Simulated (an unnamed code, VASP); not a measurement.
## One calculation of CsRu4, two programs

```
Cs Ru
1.0
     3.55325   -2.06652    0.00424
     3.55325    2.06652    0.00424
    -0.01241    0.00000    8.82369
Cs Ru
1 4
Cartesian
  0.0000 0.0000 0.0000
  2.3597 0.0000 5.7469
  4.7344 0.0000 3.0853
  4.7366 0.0000 5.4530
  2.3575 0.0000 3.3792
```

Change from the starting cell: the structure that the rattled cell fell into.

Alike in both runs: functional PBE; k mesh 8 × 8 × 4; occupations gaussian, width 0.1 eV; no spin polarisation.

The unnamed code relaxed the structure, and its values are those at the end. VASP's run is a single point on that final structure, the one shown.

|  | VASP | unnamed code |
| --- | --- | --- |
| version | VASP 6.6.1 | unnamed code |
| potentials or method | VASP PAW PBE potentials, release 64 (Cs_sv, Ru_pv) | scalar-relativistic, plane waves, PAW |
| plane-wave cutoff (eV) | 520 | 420 |
| valence electrons in the cell | 65 | 73 |

The unnamed code gave:

```
gap on the k mesh at the Fermi level (eV) : none
pressure (GPa)                            : 0.0
rms of the force components (eV/Å)        : 0.002
```

Q: What did VASP give for the same quantities?

A: gap on the k mesh at the Fermi level (eV): none; pressure (GPa): 0.2; rms of the force components (eV/Å): 0.020.

A gap of «none» marks a metal or a gap that the smearing closes. VASP's potentials hold 65 valence electrons a cell and the unnamed code's 73, so a difference there can come from the potentials and not from the codes.

Neither program's run includes spin-orbit coupling.

Run times:

|  | unnamed code | VASP |
| --- | --- | --- |
| wall time | 81 s | not given |
| run on | 4 threads | 1 core |
| processor | Arm Neoverse V2 | Intel Xeon 6975P-C (Granite Rapids) |
| launch command | `dft run input.yaml --threads 4 --pin off --max-ram 10240MiB --backend cpu --events-out ev --progress --plain --runs-dir out` | `mpirun -np 1 vasp_std > vasp.out` |

Each time is that of a single run on a shared host, so it is rough. The unnamed code's time covers its whole relaxation, of 14 steps. The unnamed code was a development build.
